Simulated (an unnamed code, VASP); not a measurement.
## As: VASP beside the unnamed code

```
As
1.0
     0.00000    2.13989    2.13989
     2.13989    0.00000    2.13989
     2.13989    2.13989    0.00000
As
1
Direct
  0.00000 0.00000 0.00000
```

Alike in both runs: task single point; functional LDA; k mesh 15 × 15 × 15; occupations fermi-dirac, width 0.1 eV; no spin polarisation.

```csv
,VASP,unnamed code
version,VASP 6.6.1,unnamed code
potentials or method,"VASP PAW LDA potentials, release 64 (As), cutoff 520 eV","plane waves (420 eV) with PAW, scalar-relativistic"
valence electrons in the cell,5,15
```

The unnamed code gave:

| Property | Result |
| --- | --- |
| pressure (GPa) | -6.2 |

What did VASP give for the same quantities?

Pressure (GPa): -6.1.

LDA's correlation is that of Perdew and Zunger in VASP and of Perdew and Wang (1992) in the unnamed code. VASP's potentials hold 5 valence electrons a cell and the unnamed code's 15, so a difference there can come from the potentials and not from the codes.

Run times:

|  | VASP | unnamed code |
| --- | --- | --- |
| wall time | not given | 1 s |
| run on | 1 core | 2 threads |
| processor | Intel Xeon 8259CL | Arm Neoverse V1 |
| launch command | `mpirun -np 1 vasp_std > vasp.out` | not recorded |

Each run was timed once on a host shared with other jobs, which can slow it. A run may also have computed things that aren't shown. The unnamed code was a development build.
